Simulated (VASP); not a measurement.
Input of a VASP 6.6.1 run:

File INCAR:

```
PREC     = Accurate       # precision mode
ENCUT    = 500            # plane-wave cutoff, eV
EDIFF    = 1E-7           # SCF threshold, eV
ISMEAR   = 0              # smearing method
SIGMA    = 0.1            # smearing width, eV
LREAL    = F              # projectors in reciprocal space
LASPH    = T              # aspherical terms in the spheres
NELM     = 120            # most SCF steps
ALGO     = Normal         # electronic algorithm
ISIF     = 3              # what is computed and relaxed
LWAVE    = F              # write WAVECAR
LCHARG   = F              # write CHGCAR
GGA      = PS             # functional
IBRION   = 2              # ionic algorithm
NSW      = 100            # ionic steps
EDIFFG   = -0.05          # ionic threshold
GGA_COMPAT= F            
NELMIN   = 4
```

The input KPOINTS:

```
regular mesh
0
Gamma
  6 6 6
```

The input POSCAR:

```
WS
1.0
    2.9344804412      0.0000000000      0.0000000000
    0.0000000000      2.9344804412      0.0000000000
    0.0000000000      0.0000000000      2.9344804412
W S
1 1
Direct
    0.0000000000      0.0000000000      0.0000000000
    0.5000000000      0.5000000000      0.5000000000
```

Potentials or basis: VASP PAW PBE potentials, release 64 (W_sv, S).

Command:

```sh
$ cat potpaw_PBE.64/W_sv/POTCAR potpaw_PBE.64/S/POTCAR > POTCAR
$ mpirun -np 1 vasp_std > vasp.out
```

What does it give for the relaxed cell?

a = 2.980 Å, b = 2.980 Å, c = 2.980 Å, α = 90.00°, β = 90.00°, γ = 90.00°.

Predict the space group after relaxing (to 0.1 Å).

Pm-3m (No. 221).

Step by step:
```csv
step,energy change (eV),largest force (eV/Å),pressure (GPa),volume (Å³)
1,0.0000,0.0000,13.57,25.27
2,0.1847,0.0000,-22.59,29.39
3,-0.0468,0.0000,-0.48,26.47
```

Caveat: the PAW data sets were made with another functional, which shifts forces and pressure a little.

Time and hardware: the PBEsol cell relaxation behind this (2 atoms in its input) needed 16 s (wall time) on one MPI rank of Intel Xeon 8481C. The host was shared, so the time is rough.
